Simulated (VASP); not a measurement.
**Al: single point with PBE+D3(BJ)**

The system is Al, a slab with vacuum.

```xyz
19
Lattice="5.7276 0.0000 0.0000 4.2957 7.4403 0.0000 0.0000 0.0000 16.6765" Properties=species:S:1:pos:R:3 pbc="T T T"
Al    1.4319    0.8267    1.0000
Al    4.2957    0.8267    1.0000
Al    2.8638    3.3068    1.0000
Al    5.7276    3.3068    1.0000
Al    4.2957    5.7869    1.0000
Al    7.1595    5.7869    1.0000
Al    0.3346    1.6900    3.6313
Al    2.8201    1.8312    3.6167
Al    1.4267    4.2936    3.5278
Al    4.3222    3.7807    3.2263
Al    2.5224    6.7364    3.3274
Al    5.2918    6.6544    3.2570
Al    1.1277    0.2528    5.9600
Al    3.7067    0.2498    5.9228
Al    2.4351    2.6420    6.5748
Al    5.1947    2.8833    6.1223
Al    3.2422    5.1504    5.5678
Al    6.3931    5.4241    5.5321
Al    6.6164    6.4847    7.9683
```

* Program: VASP 6.6.1
* Task: single point
* Functional: PBE
* Dispersion: D3(BJ)
* Potentials or basis: VASP PAW PBE potentials, release 64 (Al)
* Cutoff: 400 eV
* k mesh: 3 × 2 × 1
* Occupations: fermi-dirac, width 0.1 eV
* Spin: no spin polarisation
* Dipole correction: no
* Further INCAR settings: ALGO = Normal; EDIFF = 1e-06; NBANDS = 44; NELMDL = -8

* Largest force: 2.179 eV/Å
* Band gap on the k mesh: zero (an odd number of electrons rules out a gap without spin polarisation)
* Dispersion energy per atom: -0.223 eV

Forces on the atoms (eV/Å):
```
Al   0.100 -0.001  0.316
Al  -0.023  0.131  0.320
Al  -0.076 -0.039  0.137
Al   0.208  0.011  0.050
Al  -0.177 -0.202 -0.093
Al  -0.195 -0.008  0.122
Al  -1.549  0.332  0.049
Al   0.672 -0.914  0.255
Al   0.210 -0.980 -1.291
Al   0.644  1.250  0.584
Al   0.250  0.306  0.009
Al   0.474 -0.600  0.390
Al  -1.892  1.008 -0.394
Al   1.433  0.423 -0.227
Al  -0.246  0.172 -0.629
Al   0.053 -0.147 -0.492
Al   0.990  0.014  0.170
Al  -1.072 -0.631  0.728
Al   0.195 -0.123 -0.005
```

Levels at points of the mesh, in eV from the Fermi level:
| k point | band 26 | band 27 | band 28 | band 29 | band 30 | band 31 |
| --- | --- | --- | --- | --- | --- | --- |
| (0.00, 0.00, 0.00) | -0.65 | -0.52 | -0.26 | -0.17 | 0.06 | 0.31 |
| (0.00, 0.50, 0.00) | -0.99 | -0.78 | -0.63 | -0.35 | -0.23 | -0.05 |

It took 2.3 min on 1 thread of Intel Xeon 8481C, on a shared host, peak memory 0.53 GiB.

Caveat: the k points lie up to 0.42 Å⁻¹ apart, too coarse for converged energies and pressures of a metal; the atoms stand as in a frame of molecular dynamics; there is no dipole correction, which matters where the two faces differ.
